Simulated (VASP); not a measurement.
# Ti5WN6 (P-3m1) in VASP: a series of runs

The runs below take Ti5WN6 through single point, with PBE.

All numbers are computed with VASP 6.6.1; they aren't measurements. Logs are shortened: lines on timing, memory, paths and dates and some standing lists are left out, and cuts for length are marked.

## (1) The cell of the first run

Symmetry: P-3m1, No. 164, trigonal system. Conventional cell: a = 2.997 Å, b = 2.997 Å, c = 14.932 Å, α = 90.00°, β = 90.00°, γ = 120.00°. Within 2.8 Å of Ti (site symmetry 3m) lie 6 N at 2.10 to 2.14 Å. Within 2.8 Å of Ti (site symmetry 3m) lie 6 N at 2.12 to 2.13 Å. Ti (site symmetry -3m) has 6 N at 2.12 Å within 2.8 Å. Within 2.9 Å of W (site symmetry -3m) lie 6 N at 2.18 Å. Within 2.8 Å of N (site symmetry 3m) lie 3 Ti at 2.14 Å and 3 W at 2.18 Å. Within 2.8 Å of N (site symmetry 3m) lie 6 Ti at 2.10 to 2.13 Å. N (site symmetry 3m) has 6 Ti at 2.12 Å within 2.8 Å.

## (2) Single point, PBE

INCAR

```
SYSTEM = Ti5WN6
PREC = Accurate
ENCUT = 520
EDIFF = 1E-6
ISMEAR = 0
SIGMA = 0.1
LREAL = .FALSE.
LASPH = .TRUE.
NELM = 100
ALGO = Normal
ISIF = 2
LWAVE = .FALSE.
LCHARG = .FALSE.
GGA = PE
NBANDS = 64
```

KPOINTS

```
regular mesh
0
G
  6 6 2
  0 0 0
```

POSCAR

```
Ti5WN6
1.0
    2.9971226000      0.0000000000      0.0000000000
   -1.4985613000      2.5955843000      0.0000000000
    0.0000000000      0.0000000000     14.9317810000
Ti W N
5 1 6
Direct
    0.6666667000      0.3333333000      0.6730170000
    0.3333333000      0.6666667000      0.3269830000
    0.6666667000      0.3333333000      0.1645830000
    0.0000000000      0.0000000000      0.0000000000
    0.3333333000      0.6666667000      0.8354170000
    0.0000000000      0.0000000000      0.5000000000
    0.3333333000      0.6666667000      0.5885240000
    0.6666667000      0.3333333000      0.4114760000
    0.0000000000      0.0000000000      0.2475420000
    0.3333333000      0.6666667000      0.0819880000
    0.6666667000      0.3333333000      0.9180120000
    0.0000000000      0.0000000000      0.7524580000
```

Potentials or basis: VASP PAW PBE potentials, release 64 (Ti_sv, W_sv, N).

Started as:

```console
$ cat potpaw_PBE.64/Ti_sv/POTCAR potpaw_PBE.64/W_sv/POTCAR potpaw_PBE.64/N/POTCAR > POTCAR
$ mpirun -np 1 vasp_std > vasp.out
```

OUTCAR:

```text
SYSTEM = Ti5WN6
   PREC = Accurate
   ENCUT = 520
   EDIFF = 1E-6
   ISMEAR = 0
   LREAL = .FALSE.
   LASPH = .TRUE.
   NELM = 100
   ISIF = 2
   GGA = PE

 ion  position               nearest neighbor table
   1  0.667  0.333  0.673-  12 2.10  12 2.10  12 2.10   7 2.14   7 2.14   7 2.14   6 3.11   6 3.11
                             6 3.11
   2  0.333  0.667  0.327-   9 2.10   9 2.10   9 2.10   8 2.14   8 2.14   8 2.14   6 3.11   6 3.11
                             6 3.11
   3  0.667  0.333  0.165-  10 2.12  10 2.12  10 2.12   9 2.13   9 2.13   9 2.13
   4  0.000  0.000  0.000-  10 2.12  11 2.12  10 2.12  11 2.12  11 2.12  10 2.12
   5  0.333  0.667  0.835-  11 2.12  11 2.12  11 2.12  12 2.13  12 2.13  12 2.13
   6  0.000  0.000  0.500-   7 2.18   8 2.18   7 2.18   8 2.18   8 2.18   7 2.18   1 3.11   2 3.11
                             2 3.11   1 3.11   2 3.11   1 3.11
   7  0.333  0.667  0.589-   1 2.14   1 2.14   1 2.14   6 2.18   6 2.18   6 2.18
   8  0.667  0.333  0.411-   2 2.14   2 2.14   2 2.14   6 2.18   6 2.18   6 2.18
   9  0.000  0.000  0.248-   2 2.10   2 2.10   2 2.10   3 2.13   3 2.13   3 2.13
  10  0.333  0.667  0.082-   4 2.12   4 2.12   4 2.12   3 2.12   3 2.12   3 2.12
  11  0.667  0.333  0.918-   4 2.12   4 2.12   4 2.12   5 2.12   5 2.12   5 2.12
  12  0.000  0.000  0.752-   1 2.10   1 2.10   1 2.10   5 2.13   5 2.13   5 2.13

  LATTYP: Found a hexagonal cell.
 ALAT       =     2.9971226000
 C/A-ratio  =     4.9820387728

  Lattice vectors:

 A1 = (   2.9971226000,   0.0000000000,   0.0000000000)
 A2 = (  -1.4985613000,   2.5955843000,   0.0000000000)
 A3 = (   0.0000000000,   0.0000000000,  14.9317810000)

Analysis of symmetry for initial positions (statically):
=====================================================================
 Subroutine PRICEL returns:
 Original cell was already a primitive cell.

 Routine SETGRP: Setting up the symmetry group for a
 hexagonal supercell.

 Subroutine GETGRP returns: Found 12 space group operations
 (whereof 12 operations were pure point group operations)
 out of a pool of 24 trial point group operations.

The static configuration has the point symmetry D_3d.

Analysis of symmetry for dynamics (positions and initial velocities):
=====================================================================
 Subroutine PRICEL returns:
 Original cell was already a primitive cell.

 Routine SETGRP: Setting up the symmetry group for a
 hexagonal supercell.

 Subroutine GETGRP returns: Found 12 space group operations
 (whereof 12 operations were pure point group operations)
 out of a pool of 24 trial point group operations.

The dynamic configuration has the point symmetry D_3d.

 Subroutine INISYM returns: Found 12 space group operations
 (whereof 12 operations are pure point group operations),
 and found     1 'primitive' translations

----------------------------------------------------------------------------------------

                                     Primitive cell

  volume of cell :     116.1586

  direct lattice vectors                    reciprocal lattice vectors
     2.997122600  0.000000000  0.000000000     0.333653351  0.192634853  0.000000000
    -1.498561300  2.595584300  0.000000000     0.000000000  0.385269706  0.000000000
     0.000000000  0.000000000 14.931781000     0.000000000  0.000000000  0.066971247

  length of vectors
     2.997122600  2.997122591 14.931781000     0.385269705  0.385269706  0.066971247

  position of ions in fractional coordinates (direct lattice)
     0.666666700  0.333333300  0.673017000
     0.333333300  0.666666700  0.326983000
     0.666666700  0.333333300  0.164583000
     0.000000000  0.000000000  0.000000000
     0.333333300  0.666666700  0.835417000
     0.000000000  0.000000000  0.500000000
     0.333333300  0.666666700  0.588524000
     0.666666700  0.333333300  0.411476000
     0.000000000  0.000000000  0.247542000
     0.333333300  0.666666700  0.081988000
     0.666666700  0.333333300  0.918012000
     0.000000000  0.000000000  0.752458000

  ion indices of the primitive-cell ions
   primitive index   ion index
                 1           1
                 2           2
                 3           3
                 4           4
                 5           5
                 6           6
                 7           7
                 8           8
                 9           9
                10          10
                11          11
                12          12

----------------------------------------------------------------------------------------

 KPOINTS: regular mesh

Automatic generation of k-mesh.
 Grid dimensions read from file:
 generate k-points for:    6    6    2

 Generating k-lattice:

  Cartesian coordinates                     Fractional coordinates (reciprocal lattice)
     0.055608892  0.032105809  0.000000000     0.166666667  0.000000000  0.000000000
     0.000000000  0.064211618  0.000000000     0.000000000  0.166666667  0.000000000
     0.000000000  0.000000000  0.033485624     0.000000000  0.000000000  0.500000000

  Length of vectors
     0.064211617  0.064211618  0.033485624

  Shift w.r.t. Gamma in fractional coordinates (k-lattice)
     0.000000000  0.000000000  0.000000000

 Subroutine IBZKPT returns following result:
 ===========================================

 Found     14 irreducible k-points:

 Following reciprocal coordinates:
            Coordinates               Weight
  0.000000  0.000000  0.000000      1.000000
  0.166667  0.000000  0.000000      6.000000
  0.333333  0.000000  0.000000      6.000000
  0.500000  0.000000  0.000000      3.000000
  0.166667  0.166667  0.000000      6.000000
  0.333333  0.166667  0.000000     12.000000
  0.333333  0.333333  0.000000      2.000000
  0.000000  0.000000  0.500000      1.000000
  0.166667  0.000000  0.500000      6.000000
  0.333333  0.000000  0.500000      6.000000
  0.500000  0.000000  0.500000      3.000000
  0.166667  0.166667  0.500000      6.000000
  0.333333  0.166667  0.500000     12.000000
  0.333333  0.333333  0.500000      2.000000
   k-points           NKPTS =     14   k-points in BZ     NKDIM =     14   number of bands    NBANDS=     64
   number of dos      NEDOS =    301   number of ions     NIONS =     12
   total plane-waves  NPLWV =  64512
   dimension x,y,z NGX =    24 NGY =   24 NGZ =  112
   dimension x,y,z NGXF=    48 NGYF=   48 NGZF=  224
   ions per type =               5   1   6
   NGX,Y,Z   is equivalent  to a cutoff of  13.31, 13.31, 12.47 a.u.
   NGXF,Y,Z  is equivalent  to a cutoff of  26.62, 26.62, 24.94 a.u.
 SYSTEM =  Ti5WN6
   PREC   = accura    normal or accurate (medium, high low for compatibility)
   ISTART =      0    job   : 0-new  1-cont  2-samecut
   ICHARG =      2    charge: 1-file 2-atom 10-const
   ISPIN  =      1    spin polarized calculation?
   LNONCOLLINEAR =      F non collinear calculations
   LSORBIT =      F    spin-orbit coupling
   LASPH  =      T    aspherical Exc in radial PAW
   ENCUT  =  520.0 eV  38.22 Ry    6.18 a.u.   5.57  5.57 27.76*2*pi/ulx,y,z
   NELM   =    100;   NELMIN=  2; NELMDL= -5     # of ELM steps
   EDIFF  = 0.1E-05   stopping-criterion for ELM
   LREAL  =      F    real-space projection
   EDIFFG = 0.1E-04   stopping-criterion for IOM
   NSW    =      0    number of steps for IOM
   IBRION =     -1    ionic relax: 0-MD 1-quasi-New 2-CG
   NFREE  =      0    steps in history (QN), initial steepest desc. (CG)
   ISIF   =      2    stress and relaxation
   ISYM   =      2    0-nonsym 1-usesym 2-fastsym
   POTIM  = 0.5000    time-step for ionic-motion
   TEBEG  =    0.0;   TEEND  =   0.0 temperature during run
   PSTRESS=    0.0 pullay stress
   NELECT =     104.0000    total number of electrons
   NUPDOWN=      -1.0000    fix difference up-down
   EMIN   =  10.00;   EMAX   =-10.00  energy-range for DOS
   EFERMI =   0.00;   METHOD = LEGACY
   ISMEAR =     0;   SIGMA  =   0.10  broadening in eV -4-tet -1-fermi 0-gaus
   EFERMI_NEDOS =   21; number of points for ismear=-14 and -15
   IALGO  =     38    algorithm
   IMIX   =      4    mixing-type and parameters
     AMIX     =   0.40;   BMIX     =  1.00
     AMIX_MAG =   1.60;   BMIX_MAG =  1.00
  volume/ion in A,a.u.               =       9.68        65.32
  Fermi-wavevector in a.u.,A,eV,Ry     =   1.577861  2.981726 33.873699  2.489647
  Thomas-Fermi vector in A             =   2.678479
   LORBIT       =      0    0 simple, 1 ext, 2 COOP (PROOUT), +10 PAW based schemes
   GGA     = PE    functional components
   LHFCALC =     F    Hartree Fock is set to
   AEXX    =    0.0000 exact exchange contribution
   IVDW    =     0    specifies the selected vdW correction
   LEPSILON=     F    determine dielectric tensor
   LRPA    =     F    only Hartree local field effects (RPA)
 non-spin polarized calculation
 Gauss-broadening in eV      SIGMA  =   0.10
  energy-cutoff  :      520.00
  volume of cell :      116.16
 maximum number of plane-waves:      3167
 NGX is ok and might be reduce to    24
   NGX = 11   NGY = 11   NGZ = 55

 number of electron     104.0000014 magnetization

 Free energy of the ion-electron system (eV)
  ---------------------------------------------------
  ext. energy  EPLUGINS =         0.00000000
  ---------------------------------------------------
  free energy    TOTEN  =      -119.26181214 eV

  energy without entropy =     -119.22549189  energy(sigma->0) =     -119.24365201

 E-fermi :  11.7662     XC(G=0): -13.1627

 val. band max:       11.7621583897   @ k =   0.1667   0.1667   0.5000
 cond. band min:      11.7670482763   @ k =   0.1667   0.0000   0.0000
 fundamental gap:      0.0048898867
 Fermi energy:        11.7662415125

 k-point     1 :       0.0000    0.0000    0.0000
  band No.  band energies     occupation
      1     -63.8605      2.00000
      2     -46.2437      2.00000
      3     -46.2437      2.00000
      4     -46.1412      2.00000
      5     -46.0116      2.00000
      6     -46.0030      2.00000
[... 56 lines left out ...]
     63      12.7498      0.00000
     64      12.9064      0.00000

 k-point     2 :       0.1667    0.0000    0.0000
  band No.  band energies     occupation
      1     -63.8508      2.00000
      2     -46.2269      2.00000
      3     -46.2269      2.00000
      4     -46.1235      2.00000
      5     -45.9962      2.00000
      6     -45.9894      2.00000
[... 56 lines left out ...]
     63      13.1932      0.00000
     64      13.2499      0.00000

 k-point     3 :       0.3333    0.0000    0.0000
  band No.  band energies     occupation
      1     -63.8313      2.00000
      2     -46.1932      2.00000
      3     -46.1932      2.00000
      4     -46.0876      2.00000
      5     -45.9653      2.00000
      6     -45.9623      2.00000
[... 726 lines left out ...]
     63      13.9042      0.00000
     64      14.0191      0.00000

 k-point    14 :       0.3333    0.3333    0.5000
  band No.  band energies     occupation
      1     -63.8167      2.00000
      2     -46.1678      2.00000
      3     -46.1678      2.00000
      4     -46.0605      2.00000
      5     -45.9420      2.00000
      6     -45.9420      2.00000
[... 56 lines left out ...]
     63      13.7794      0.00000
     64      13.9400      0.00000

------------------------ aborting loop because EDIFF is reached ----------------------------------------

  FORCE on cell =-STRESS in cart. coord.  units (eV):
  Direction    XX          YY          ZZ          XY          YZ          ZX
  --------------------------------------------------------------------------------------
  -------------------------------------------------------------------------------------
  Total        0.0655734      0.0655734      1.2518383     -0.0000000      0.0000000      0.0000000
  in kB        0.9044555      0.9044555     17.2666291     -0.0000000      0.0000000      0.0000000
  external PRESSURE =       6.3585134 kB  Pullay stress =       0.0000000 kB

 VOLUME and BASIS-vectors are now :
 -----------------------------------------------------------------------------
  energy-cutoff  :      520.00
  volume of cell :      116.16
      direct lattice vectors                 reciprocal lattice vectors
     2.997122600  0.000000000  0.000000000     0.333653351  0.192634853  0.000000000
    -1.498561300  2.595584300  0.000000000     0.000000000  0.385269706  0.000000000
     0.000000000  0.000000000 14.931781000     0.000000000  0.000000000  0.066971247

 POSITION                                       TOTAL-FORCE (eV/Angst)
 -----------------------------------------------------------------------------------
      1.49856      0.86519     10.04934        -0.000000      0.000000      0.133404
     -0.00000      1.73039      4.88244        -0.000000      0.000000     -0.133404
      1.49856      0.86519      2.45752         0.000000     -0.000000      0.151111
      0.00000      0.00000      0.00000         0.000000      0.000000      0.000000
     -0.00000      1.73039     12.47426        -0.000000      0.000000     -0.151111
      0.00000      0.00000      7.46589         0.000000      0.000000      0.000000
     -0.00000      1.73039      8.78771         0.000000      0.000000      0.122817
      1.49856      0.86519      6.14407         0.000000     -0.000000     -0.122817
      0.00000      0.00000      3.69624         0.000000      0.000000     -0.038844
     -0.00000      1.73039      1.22423         0.000000     -0.000000     -0.060118
      1.49856      0.86519     13.70755        -0.000000      0.000000      0.060118
      0.00000      0.00000     11.23554         0.000000     -0.000000      0.038844
 -----------------------------------------------------------------------------------
    total drift:                                0.000000     -0.000000      0.000000

  FREE ENERGIE OF THE ION-ELECTRON SYSTEM (eV)
  ---------------------------------------------------
  free  energy   TOTEN  =      -119.2618121380 eV

  energy  without entropy=     -119.2254918881  energy(sigma->0) =     -119.24365201
```

It took 80 s on 1 thread of Intel Xeon 6975P-C (Granite Rapids), shared host; peak memory 0.28 GiB.

What came out:

```
Free energy            : -119.2618 eV
Pressure               : 0.6 GPa
Largest force          : 0.151 eV/Å
Band gap on the k mesh : zero (band 52 reaches 12.42 eV, above the bottom of band 53 at 11.26 eV)
```

Forces on the atoms (eV/Å):
```
Ti   0.000  0.000  0.133
Ti   0.000  0.000 -0.133
Ti   0.000  0.000  0.151
Ti   0.000  0.000  0.000
Ti   0.000  0.000 -0.151
W    0.000  0.000  0.000
N    0.000  0.000  0.123
N    0.000  0.000 -0.123
N    0.000  0.000 -0.039
N    0.000  0.000 -0.060
N    0.000  0.000  0.060
N    0.000  0.000  0.039
```

Stress tensor (GPa, compression positive):
```
0.09 0.00 0.00
0.00 0.09 0.00
0.00 0.00 1.73
```

Caveat: the k points lie up to 0.40 Å⁻¹ apart; spin-orbit coupling is left out, which moves the levels of the heavy elements.

(Continued in part 2 of 2.)
